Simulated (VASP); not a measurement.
Write the native input for VASP 6.6.1 that does the following.

| Quantity | Value |
| --- | --- |
| Task | relaxation of cell and atoms |
| Functional | PBE |
| Potentials or basis | VASP PAW PBE potentials, release 64 (Mg, S) |
| Cutoff | 600 eV |
| k mesh | 4 × 2 × 2 |
| Occupations | gaussian, width 0.1 eV |
| Spin | no spin polarisation |
| Dipole correction | no |
| Further INCAR settings | ALGO = Normal; EDIFF = 1e-06; IBRION = 2; EDIFFG = -0.025; NSW = 80; ISIF = 3 |

The structure of MgS lies in POSCAR:

```
MgS
1.0
   -0.0032495617     -0.0740587919      4.0527967447
    6.9291369947     -0.0779475815     -0.0054777596
   -0.0779475815      6.8445954028     -0.1248402979
Mg S
4 4
Direct
    0.9908173020      0.6750414954      0.6715022874
    0.5144108189      0.8320226999      0.1737876950
    0.0151432242      0.3335178205      0.3306022568
    0.4910347560      0.1640751508      0.8268537948
    0.5069482042      0.8240110638      0.8187654561
   -0.0004357541      0.6831889885      0.3085681078
    0.4778911773      0.1844129142      0.1784559363
    0.0041902715      0.3037298669      0.6914644659
```

These files were run (other wordings do the same):

INCAR

```
SYSTEM = MgS
PREC = Accurate
ENCUT = 600
EDIFF = 1E-6
ISMEAR = 0
SIGMA = 0.1
LREAL = .False.
LASPH = .True.
NELM = 80
ALGO = Normal
ISIF = 3
LWAVE = .False.
LCHARG = .False.
GGA = PE
IBRION = 2
NSW = 80
EDIFFG = -0.025
```

KPOINTS

```
Automatic mesh
0
Gamma
  4 2 2
  0 0 0
```

Potentials or basis: VASP PAW PBE potentials, release 64 (Mg, S).

Launch:

```console
$ cat potpaw_PBE.64/Mg/POTCAR potpaw_PBE.64/S/POTCAR > POTCAR
$ mpirun -np 1 vasp_std > vasp.out
```

Results of the run:

| Property | Result |
| --- | --- |
| Relaxed volume | 24.07 Å³/atom |
| Relaxed cell | a = 4.080 Å, b = 6.879 Å, c = 6.860 Å, α = 89.95°, β = 90.06°, γ = 89.97° |
| Space group after relaxing (to 0.1 Å) | P4_2/mnm (No. 136) |
| Energy gained by relaxing | 28.5 meV/atom |
| Ionic steps | 12 |
| Pressure after relaxing | 0.0 GPa |
| Largest force after relaxing | 0.016 eV/Å |
| Band gap on the k mesh | 3.36 eV |

Caveat: the k points lie up to 0.46 Å⁻¹ apart in the final cell.

Run time: 6.2 min on 1 thread of Intel(R) Xeon(R) Platinum 8259CL CPU @ 2.50GHz (Skylake/Cascade Lake), with other jobs on the host, peak memory 0.33 GiB.
